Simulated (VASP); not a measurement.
Wanted: the native input for a VASP 6.6.1 run.

```
Task                   : single point
Functional             : PBE
Potentials or basis    : VASP PAW PBE potentials, release 64 (Be, S)
Cutoff                 : 600 eV
k mesh                 : 4 × 4 × 4
Occupations            : gaussian, width 0.2 eV
Spin                   : no spin polarisation
Dipole correction      : no
Further INCAR settings : ALGO = Normal; EDIFF = 1e-06; NBANDS = 18
```

The structure of Be6S lies in POSCAR:

```
Be6S
1.0
    4.8733534126      0.0000000000      0.0000000000
    0.0000000000      4.8733534126      0.0000000000
    0.0000000000      0.0000000000      3.9090038163
Be S
6 1
Direct
    0.8007659859      0.5000000000      0.5000000000
    0.1992340141      0.5000000000      0.5000000000
    0.5000000000      0.8007659859      0.5000000000
    0.5000000000      0.1992340141      0.5000000000
    0.0000000000      0.5000000000      0.0000000000
    0.5000000000      0.0000000000      0.0000000000
    0.0000000000      0.0000000000      0.0000000000
```

The cell was generated, and may not be a known phase.

These files were run (other wordings do the same):

INCAR

```
SYSTEM = Be6S
ALGO = Normal ; EDIFF = 1E-6
ENCUT = 600 ; GGA = PE
GGA_COMPAT = .False. ; ISIF = 2
ISMEAR = 0 ; LASPH = .True.
LCHARG = .True. ; LELF = .True.
LREAL = .False. ; LVHAR = .True.
LWAVE = .False. ; NBANDS = 18
NELM = 120 ; PREC = Accurate
SIGMA = 0.2
```

KPOINTS

```
k-points
0
Gamma
  4 4 4
  0 0 0
```

Potentials or basis: VASP PAW PBE potentials, release 64 (Be, S).

Command:

```bash
$ cat potpaw_PBE.64/Be/POTCAR potpaw_PBE.64/S/POTCAR > POTCAR
$ mpirun -np 1 vasp_std > vasp.out
```

Results of the run:

```
Pressure               : 0.2 GPa
Largest force          : 0.007 eV/Å
Band gap on the k mesh : zero (bands 9 and 10 overlap by 2.33 eV)
```

Caveat: the k points lie up to 0.40 Å⁻¹ apart, too coarse for converged energies and pressures of a metal.

Run time: 52 s on 1 thread of Intel Xeon 8481C, on a shared host, peak memory 0.22 GiB.
